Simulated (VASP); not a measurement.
# Ga2SbAs (I-42d) in VASP: a series of runs

The runs below take Ga2SbAs through single point, with r2SCAN.

Everything below comes from runs of VASP 6.6.1. Logs are shortened: lines on timing, memory, paths and dates and some standing lists are left out, and cuts for length are marked.

## 1. The cell of the first run

It takes space group I-42d (No. 122, tetragonal). Conventional cell: a = 5.905 Å, b = 5.905 Å, c = 11.766 Å, α = 90.00°, β = 90.00°, γ = 90.00°. Within 3.3 Å of As (site symmetry -4) lie 4 Ga at 2.47 Å. Within 3.3 Å of Ga (site symmetry 2) lie 2 As at 2.47 Å and 2 Sb at 2.64 Å. Within 3.5 Å of Sb (site symmetry -4) lie 4 Ga at 2.64 Å.

## 2. Single point, r2SCAN

POSCAR

```
Ga2SbAs
1.0
   -2.9523697447      2.9523697447      5.8827502483
    2.9523697447     -2.9523697447      5.8827502483
    2.9523697447      2.9523697447     -5.8827502483
As Ga Sb
2 4 2
Direct
    0.0000000000      0.0000000000      0.0000000000
    0.2500000000      0.7500000000      0.5000000000
    0.6250000000      0.6496538607      0.5246538607
    0.8996538607      0.3750000000      0.0246538607
    0.1250000000      0.1003461393      0.4753461393
    0.3503461393      0.8750000000     -0.0246538607
    0.5000000000      0.5000000000      0.0000000000
    0.7500000000      0.2500000000      0.5000000000
```

INCAR.step1

```
PREC = Accurate ; ENCUT = 520
ISMEAR = -1 ; SIGMA = 0.02
LREAL = False ; LASPH = True
NELM = 60 ; NBANDS = 46
GGA = PE ; ALGO = Normal
EDIFF = 1E-4 ; LWAVE = True
LCHARG = False
```

INCAR.step2

```
PREC = Accurate ; ENCUT = 520
EDIFF = 1E-7 ; ISMEAR = -1
SIGMA = 0.02 ; LREAL = False
LASPH = True ; NELM = 60
ALGO = Normal ; ISIF = 2
LWAVE = False ; LCHARG = True
METAGGA = R2SCAN ; LMIXTAU = True
LELF = True ; LVHAR = True
NBANDS = 46 ; ISTART = 1
```

KPOINTS

```
Automatic mesh
0
Gamma
  6 6 6
```

Potentials or basis: VASP PAW PBE potentials, release 64 (As, Ga_d, Sb).

Launch:

```console
$ cat potpaw_PBE.64/As/POTCAR potpaw_PBE.64/Ga_d/POTCAR potpaw_PBE.64/Sb/POTCAR > POTCAR
$ cp INCAR.step1 INCAR
$ mpirun -np 1 vasp_std > vasp.out
$ cp INCAR.step2 INCAR
$ mpirun -np 1 vasp_std > vasp.out
```

OUTCAR:

```text
PREC = Accurate
   ENCUT = 520
   EDIFF = 1E-7
   ISMEAR = -1
   LREAL = False
   LASPH = True
   NELM = 60
   ISIF = 2
   METAGGA = R2SCAN
   ISTART = 1

 ion  position               nearest neighbor table
   1  0.000  0.000  0.000-   5 2.47   4 2.47   3 2.47   6 2.47
   2  0.250  0.750  0.500-   6 2.47   4 2.47   5 2.47   3 2.47
   3  0.625  0.650  0.525-   1 2.47   2 2.47   8 2.64   7 2.64
   4  0.900  0.375  0.025-   1 2.47   2 2.47   7 2.64   8 2.64
   5  0.125  0.100  0.475-   1 2.47   2 2.47   7 2.64   8 2.64
   6  0.350  0.875  0.975-   2 2.47   1 2.47   8 2.64   7 2.64
   7  0.500  0.500  0.000-   5 2.64   4 2.64   6 2.64   3 2.64
   8  0.750  0.250  0.500-   6 2.64   3 2.64   5 2.64   4 2.64

  LATTYP: Found a body centered tetragonal cell.
 ALAT       =     5.9047394894
 C/A-ratio  =     1.9925520030

  Lattice vectors:

 A1 = (  -2.9523697447,   2.9523697447,   5.8827502483)
 A2 = (   2.9523697447,  -2.9523697447,   5.8827502483)
 A3 = (   2.9523697447,   2.9523697447,  -5.8827502483)

Analysis of symmetry for initial positions (statically):
=====================================================================
 Subroutine PRICEL returns:
 Original cell was already a primitive cell.

 Routine SETGRP: Setting up the symmetry group for a
 body centered tetragonal supercell.

 Subroutine GETGRP returns: Found  8 space group operations
 (whereof  4 operations were pure point group operations)
 out of a pool of 16 trial point group operations.

The static configuration has the point symmetry S_4 .
 The point group associated with its full space group is D_2d.

Analysis of symmetry for dynamics (positions and initial velocities):
=====================================================================
 Subroutine PRICEL returns:
 Original cell was already a primitive cell.

 Routine SETGRP: Setting up the symmetry group for a
 body centered tetragonal supercell.

 Subroutine GETGRP returns: Found  8 space group operations
 (whereof  4 operations were pure point group operations)
 out of a pool of 16 trial point group operations.

The dynamic configuration has the point symmetry S_4 .
 The point group associated with its full space group is D_2d.

 Subroutine INISYM returns: Found  8 space group operations
 (whereof  4 operations are pure point group operations),
 and found     1 'primitive' translations

[... 112 lines left out ...]
   ISIF   =      2    stress and relaxation
   ISYM   =      2    0-nonsym 1-usesym 2-fastsym
   POTIM  = 0.5000    time-step for ionic-motion
   TEBEG  =    0.0;   TEEND  =   0.0 temperature during run
   PSTRESS=    0.0 pullay stress
   NELECT =      72.0000    total number of electrons
   NUPDOWN=      -1.0000    fix difference up-down
   EMIN   =  10.00;   EMAX   =-10.00  energy-range for DOS
   EFERMI =   0.00;   METHOD = LEGACY
   ISMEAR =    -1;   SIGMA  =   0.02  broadening in eV -4-tet -1-fermi 0-gaus
   EFERMI_NEDOS =   21; number of points for ismear=-14 and -15
   IALGO  =     38    algorithm
   IMIX   =      4    mixing-type and parameters
     AMIX     =   0.40;   BMIX     =  1.00
     AMIX_MAG =   1.60;   BMIX_MAG =  1.00
  volume/ion in A,a.u.               =      25.64       173.02
  Fermi-wavevector in a.u.,A,eV,Ry     =   1.154849  2.182347 18.145752  1.333675
  Thomas-Fermi vector in A             =   2.291482
   LORBIT       =      0    0 simple, 1 ext, 2 COOP (PROOUT), +10 PAW based schemes
   METAGGA = R2SCAN    functional components
   LHFCALC =     F    Hartree Fock is set to
   AEXX    =    0.0000 exact exchange contribution
   IVDW    =     0    specifies the selected vdW correction
   LEPSILON=     F    determine dielectric tensor
   LRPA    =     F    only Hartree local field effects (RPA)
 non-spin polarized calculation
  energy-cutoff  :      520.00
  volume of cell :      205.11
 maximum number of plane-waves:      5545
 NGX is ok and might be reduce to    54
   NGX = 27   NGY = 27   NGZ = 27

 number of electron      71.9999997 magnetization

 Free energy of the ion-electron system (eV)
  ---------------------------------------------------
  ext. energy  EPLUGINS =         0.00000000
  ---------------------------------------------------
  free energy    TOTEN  =      -129.18150979 eV

  energy without entropy =     -129.18150979  energy(sigma->0) =     -129.18150979

 E-fermi :   4.5284     XC(G=0):  -9.9633

 val. band max:        4.2339548407   @ k =   0.0000   0.0000   0.0000
 cond. band min:       4.8189071168   @ k =   0.0000   0.0000   0.0000
 fundamental gap:      0.5849522761
 Fermi energy:         4.5283870492

 k-point     1 :       0.0000    0.0000    0.0000
  band No.  band energies     occupation
      1     -11.2589      2.00000
      2     -11.2383      2.00000
      3     -11.2020      2.00000
      4     -11.1571      2.00000
      5     -11.1563      2.00000
      6     -11.1563      2.00000
[... 1165 lines left out ...]
     45       8.4362      0.00000
     46       9.1419      0.00000

 [... further k-points ...]

------------------------ aborting loop because EDIFF is reached ----------------------------------------

  FORCE on cell =-STRESS in cart. coord.  units (eV):
  Direction    XX          YY          ZZ          XY          YZ          ZX
  --------------------------------------------------------------------------------------
  -------------------------------------------------------------------------------------
  Total        0.1174716      0.1174716      0.1136951      0.0000000      0.0000000      0.0000000
  in kB        0.9176175      0.9176175      0.8881175      0.0000000      0.0000000      0.0000000
  external PRESSURE =       0.9077842 kB  Pullay stress =       0.0000000 kB

 VOLUME and BASIS-vectors are now :
 -----------------------------------------------------------------------------
  energy-cutoff  :      520.00
  volume of cell :      205.11
      direct lattice vectors                 reciprocal lattice vectors
    -2.952369745  2.952369745  5.882750248     0.000000000  0.169355482  0.084994259
     2.952369745 -2.952369745  5.882750248     0.169355482  0.000000000  0.084994259
     2.952369745  2.952369745 -5.882750248     0.169355482  0.169355482  0.000000000

 POSITION                                       TOTAL-FORCE (eV/Angst)
 -----------------------------------------------------------------------------------
      0.00000      0.00000      0.00000        -0.000000      0.000000     -0.000000
      2.95237      0.00000      2.94138        -0.000000      0.000000     -0.000000
      1.62176      1.47618      4.41206         0.000639      0.000000      0.000000
     -1.47618      1.62176      7.35344         0.000000      0.000639     -0.000000
      1.33061      1.47618     -1.47069        -0.000639      0.000000     -0.000000
      4.42855      1.33061      1.47069        -0.000000     -0.000639      0.000000
      0.00000      0.00000      5.88275        -0.000000      0.000000     -0.000000
      0.00000      2.95237      2.94138        -0.000000      0.000000     -0.000000
 -----------------------------------------------------------------------------------
    total drift:                               -0.000857     -0.000857     -0.000618

  FREE ENERGIE OF THE ION-ELECTRON SYSTEM (eV)
  ---------------------------------------------------
  free  energy   TOTEN  =      -129.1815097886 eV

  energy  without entropy=     -129.1815097857  energy(sigma->0) =     -129.18150979
```

OUTCAR.step1:

```text
PREC = Accurate
   ENCUT = 520
   ISMEAR = -1
   LREAL = False
   LASPH = True
   NELM = 60
[... 1422 lines left out ...]
      4.42855      1.33061      1.47069         0.000000      0.006185     -0.000000
      0.00000      0.00000      5.88275        -0.000000     -0.000000      0.000000
      0.00000      2.95237      2.94138         0.000000     -0.000000      0.000000
 -----------------------------------------------------------------------------------
    total drift:                                0.000012      0.000012      0.000001

  FREE ENERGIE OF THE ION-ELECTRON SYSTEM (eV)
  ---------------------------------------------------
  free  energy   TOTEN  =       -31.1148381731 eV

  energy  without entropy=      -31.1147942146  energy(sigma->0) =      -31.11481619
```

OSZICAR.step1:

```text
N       E                     dE             d eps       ncg     rms          rms(c)
DAV:   1     0.610111571190E+03    0.61011E+03   -0.32220E+04  2934   0.211E+03
DAV:   2     0.639495320415E+02   -0.54616E+03   -0.52790E+03  2944   0.566E+02
DAV:   3    -0.260511010364E+02   -0.90001E+02   -0.87340E+02  3180   0.163E+02
DAV:   4    -0.313866589974E+02   -0.53356E+01   -0.52964E+01  3378   0.396E+01
DAV:   5    -0.315357187896E+02   -0.14906E+00   -0.14886E+00  3440   0.676E+00    0.615E+00
DAV:   6    -0.311618923494E+02    0.37383E+00   -0.68870E-01  3804   0.821E+00    0.378E+00
DAV:   7    -0.311122166123E+02    0.49676E-01   -0.46006E-01  3126   0.275E+00    0.939E-01
DAV:   8    -0.311124188197E+02   -0.20221E-03   -0.82400E-02  3256   0.249E+00    0.255E-01
DAV:   9    -0.311141728300E+02   -0.17540E-02   -0.13013E-02  3542   0.106E+00    0.105E-01
DAV:  10    -0.311145129929E+02   -0.34016E-03   -0.14773E-03  3368   0.263E-01    0.451E-02
DAV:  11    -0.311148081075E+02   -0.29511E-03   -0.35039E-04  2678   0.726E-02    0.146E-02
DAV:  12    -0.311148381731E+02   -0.30066E-04   -0.42999E-05  1998   0.337E-02
   1 F= -.31114838E+02 E0= -.31114816E+02  d E =-.439585E-04
```

Run time: 19 min. Hardware: 1 thread of AMD EPYC 9R45 (Zen 5), shared host; peak memory 0.55 GiB.

Results:

```yaml
Free_energy: -129.1815 eV
Pressure: 0.1 GPa
Band_gap_on_the_k_mesh: 0.58 eV
```

Caveat: semilocal functionals underestimate gaps, and a narrow one can read as zero; the PAW data sets were made with another functional, which shifts forces and pressure a little; spin-orbit coupling is left out, which moves the levels of the heavy elements.

## 3. Single point, r2SCAN

POSCAR is that of step 2.

INCAR.step1

```
  PREC = Accurate
  ENCUT = 520
  ISMEAR = 0
  SIGMA = 0.01
  LREAL = False
  LASPH = True
  NELM = 100
  NBANDS = 46
  GGA = PE
  ALGO = Normal
  EDIFF = 1E-4
  LWAVE = True
  LCHARG = False
```

INCAR.step2

```
  PREC = Accurate
  ENCUT = 520
  EDIFF = 1E-7
  ISMEAR = 0
  SIGMA = 0.01
  LREAL = False
  LASPH = True
  NELM = 100
  ALGO = Normal
  ISIF = 2
  LWAVE = False
  LCHARG = False
  METAGGA = R2SCAN
  LMIXTAU = True
  NBANDS = 46
  ISTART = 1
```

KPOINTS is that of step 2.

Potentials or basis: VASP PAW PBE potentials, release 64 (As, Ga_d, Sb).

Launch:

```console
$ cat potpaw_PBE.64/As/POTCAR potpaw_PBE.64/Ga_d/POTCAR potpaw_PBE.64/Sb/POTCAR > POTCAR
$ cp INCAR.step1 INCAR
$ mpirun -np 1 vasp_std > vasp.out
$ cp INCAR.step2 INCAR
$ mpirun -np 1 vasp_std > vasp.out
```

Run time: 19 min. Hardware: 1 thread of AMD EPYC 9R45 (Zen 5), shared host; peak memory 0.55 GiB.

It converged, with:

```
Free energy            : -129.1815 eV
Pressure               : 0.1 GPa
Band gap on the k mesh : 0.58 eV
```

Levels at points of the mesh, in eV from the valence-band top:
```csv
k point,band 34,band 35,band 36,band 37,band 38,band 39
"(0.00, 0.00, 0.00)",-0.05,-0.05,0.00,0.58,1.43,1.56
"(0.50, 0.00, 0.00)",-2.13,-1.58,-1.06,2.81,2.84,3.04
"(0.50, 0.50, 0.00)",-1.21,-0.97,-0.97,0.92,0.92,2.62
"(0.50, 0.50, 0.50)",-1.77,-1.62,-1.62,1.49,1.49,1.54
```

Caveat: semilocal functionals underestimate gaps, and a narrow one can read as zero; the PAW data sets were made with another functional, which shifts forces and pressure a little; spin-orbit coupling is left out, which moves the levels of the heavy elements.
